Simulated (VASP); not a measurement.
Here is a VASP 6.6.1 calculation.

Contents of INCAR:

```
SYSTEM = Hf8HO16
PREC = Accurate ; ENCUT = 520
EDIFF = 1E-6 ; ISMEAR = -1
SIGMA = 0.01 ; LREAL = .False.
LASPH = .True. ; NELM = 120
ALGO = Normal ; ISIF = 2
LWAVE = .False. ; LCHARG = .False.
GGA = PE ; NBANDS = 106
NELECT = 176.0 ; GGA_COMPAT = .False.
```

File KPOINTS:

```
Automatic mesh
0
Gamma
  1 1 1
  0.25 0.25 0.25
```

File POSCAR:

```
Hf8HO16
1.0
   -3.6047748000      3.6047748000      5.2647067900
    3.6047748000     -3.6047748000      5.2647067900
    3.6047748000      3.6047748000     -5.2647067900
Hf O H
8 16 1
Direct
   -0.0437045216     -0.0145178162      0.4796503515
    0.0052041024      0.5362544748      0.0090158198
    0.5086425537      0.0432628578      0.0123114487
    0.4516932921      0.4806888621      0.4718465353
   -0.0040255790      0.0206067503      0.0452211328
   -0.0068974806      0.5275761293      0.4881919392
    0.4824457939      0.0258061725      0.4752288548
    0.4729922390      0.5055719441      0.0125776234
    0.1303621657      0.3076851707      0.8094670713
    0.1158641484      0.9039989578      0.2893152993
    0.6137868711      0.3986855005      0.2833225532
    0.6371956582      0.8147451684      0.7904948736
    0.4955737780      0.1751416944      0.8092107446
    0.3806463098      0.6687747110      0.2807090751
    0.8834772068      0.1672405088      0.2832662390
    1.0024602582      0.6792807076      0.8197664664
    0.0953003237      0.3758055026      0.2056500173
    0.1823251043      0.8626637208      0.6854143843
    0.6819676350      0.3567733954      0.6792970812
    0.5993978757      0.8840432577      0.2105791740
    0.3320535777      0.1138183082      0.2093620384
    0.3240922081      0.5010366874      0.6825139257
    0.8033944242     -0.0253705239      0.6757678732
    0.8282093523      0.6114009403      0.2111409290
    0.6887084249      0.8594601457      0.6763355924
```

Potentials or basis: VASP PAW PBE potentials, release 64 (Hf_pv, O, H).

The run is started by

```console
$ cat potpaw_PBE.64/Hf_pv/POTCAR potpaw_PBE.64/O/POTCAR potpaw_PBE.64/H/POTCAR > POTCAR
$ mpirun -np 1 vasp_std > vasp.out
```

Task: Predict the largest force.

Result: 0.086 eV/Å.

Forces on the atoms (eV/Å):
```
Hf  -0.049  0.040 -0.017
Hf  -0.037  0.024  0.048
Hf   0.001  0.004  0.046
Hf  -0.046  0.020 -0.032
Hf  -0.043  0.035 -0.032
Hf  -0.030  0.033  0.045
Hf  -0.010  0.004  0.056
Hf  -0.041  0.030 -0.043
O    0.002 -0.023  0.011
O    0.001 -0.052  0.010
O   -0.013 -0.049 -0.029
O    0.005  0.000 -0.044
O    0.001 -0.001 -0.027
O   -0.010 -0.041  0.011
O   -0.018 -0.038  0.031
O    0.007 -0.005 -0.026
O    0.028  0.026  0.016
O    0.016 -0.020 -0.016
O    0.007 -0.005 -0.025
O    0.044  0.012  0.021
O    0.077  0.011 -0.037
O    0.009 -0.007  0.010
O    0.035 -0.011  0.051
O    0.053  0.004 -0.010
H    0.012  0.009 -0.018
```

Caveat: the k points lie up to 1.06 Å⁻¹ apart, too coarse for converged energies, forces and pressures; the cell carries a net charge on a neutralising background, which shifts energy and pressure.

Time and hardware: the PBE single point behind this (25 atoms in its input) needed 1.8 min (wall time) on one MPI rank of Intel Xeon 8481C. The host was shared with other jobs.
